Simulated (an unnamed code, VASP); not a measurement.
## SiC in VASP and in the unnamed code

Contents of INCAR:

```
ALGO = Normal
EDIFF = 1E-6
ENCUT = 600
GGA_COMPAT = False
ISIF = 2
ISMEAR = 0
LASPH = True
LCHARG = False
LREAL = False
LWAVE = False
NBANDS = 11
NELM = 120
PREC = Accurate
SIGMA = 0.02
```

Contents of KPOINTS:

```
k-points
0
Gamma
  12 12 12
```

Contents of POSCAR:

```
SiC
1.0
    0.0000000000      2.1645334607      2.1645334607
    2.1645334607      0.0000000000      2.1645334607
    2.1645334607      2.1645334607      0.0000000000
Si C
1 1
Direct
    0.0000000000      0.0000000000      0.0000000000
    0.2500000000      0.2500000000      0.2500000000
```

Input for the unnamed code:

```yaml
crystal:
  lattice:
    - [0.0, 2.1645334607, 2.1645334607]
    - [2.1645334607, 0.0, 2.1645334607]
    - [2.1645334607, 2.1645334607, 0.0]
  atoms:
    - { symbol: Si, position: [0.0, 0.0, 0.0] }
    - { symbol: C, position: [0.25, 0.25, 0.25] }
basis:
  ecutwfc: 420
kpoints:
  mp_grid: { grid: [12, 12, 12] }
  band_path:
    path:
      - [[0.0, 0.0, 0.0], [-0.5, -0.5, 0.0], [-0.375, -0.375, 0.25]]
      - [[-0.375, 0.0, 0.375], [0.0, 0.0, 0.0], [0.0, 0.0, 0.5], [-0.5, -0.25, 0.25], [-0.5, -0.5, 0.0]]
    npoints: 10
hamiltonian:
  xc: lda
  pseudopotentials: { kind: paw, paw: { folder: soft_1 } }
scf:
  occupations: { method: gaussian, width: 0.02 }
  n_extra_bands: 7
output:
  forces: true
  stress: true
  eigenvalues: true
```

Alike in both runs: task single point; functional LDA; k mesh 12 × 12 × 12; occupations gaussian, width 0.02 eV; no spin polarisation.

|  | VASP | unnamed code |
| --- | --- | --- |
| version | VASP 6.6.1 | unnamed code |
| potentials or method | VASP PAW LDA potentials, release 64 (Si, C), cutoff 600 eV | scalar-relativistic, plane waves, PAW |
| valence electrons in the cell | 8 | 8 |

The unnamed code gave:

| Quantity | Value |
| --- | --- |
| gap on the k mesh at the Fermi level (eV) | 1.30 |
| least direct gap on the mesh (eV) | 4.54 |
| pressure (GPa) | 0.0 |

Q: Estimate VASP's values.

A: gap on the k mesh at the Fermi level (eV): 1.29; least direct gap on the mesh (eV): 4.52; pressure (GPa): 0.2.

LDA's correlation is that of Perdew and Zunger in VASP and of Perdew and Wang (1992) in the unnamed code.

Time and hardware:

- unnamed code: 0.54 s of wall time on 4 threads of an Intel Xeon Platinum 8488C (Sapphire Rapids), started by `dft run input.yaml --threads 4 --pin off --max-ram 10240MiB --backend cpu --events-out ev --progress --plain --runs-dir out`.

Each run was timed once on a shared host, so it is rough. A time includes anything else that the run computed. The unnamed code was a development build.
